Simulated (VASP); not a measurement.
Write the native input for VASP 6.6.1 that does the following.

- Task: single point
- Functional: PBE
- Potentials or basis: VASP PAW PBE potentials, release 64 (Cr_pv)
- Cutoff: 520 eV
- k mesh: 20 × 20 × 20
- Occupations: gaussian, width 0.1 eV
- Spin: no spin polarisation
- Dipole correction: no
- Further INCAR settings: ALGO = Fast; EDIFF = 1e-06; NBANDS = 12

The structure of Cr lies in POSCAR:

```
Cr
1.0
   -1.3948473620      1.3948473620      1.3948473620
    1.3948473620     -1.3948473620      1.3948473620
    1.3948473620      1.3948473620     -1.3948473620
Cr
1
Direct
    0.0000000000      0.0000000000      0.0000000000
```

This cell differs from its parent crystal: volume scaled by 0.94.

One way to write it, as run:

INCAR

```
ALGO = Fast
EDIFF = 1E-6
ENCUT = 520
GGA = PE
ISIF = 2
ISMEAR = 0
LASPH = T
LCHARG = F
LREAL = F
LWAVE = F
NBANDS = 12
NELM = 80
PREC = Accurate
SIGMA = 0.1
```

KPOINTS

```
k-points
0
Gamma
  20 20 20
```

Potentials or basis: VASP PAW PBE potentials, release 64 (Cr_pv).

The run is started by

```bash
$ cat potpaw_PBE.64/Cr_pv/POTCAR > POTCAR
$ mpirun -np 1 vasp_std > vasp.out
```

Results of the run:

```json
{
 "Pressure": "17.7 GPa",
 "Band gap on the k mesh": "zero (band 6 reaches 14.55 eV, above the bottom of band 7 at 10.89 eV)"
}
```

Caveat: the run has no spin polarisation.

Wall time 30 s on 1 thread of AMD EPYC 7R43 64-Core Processor (Zen 3) (shared host), peak memory 0.11 GiB.
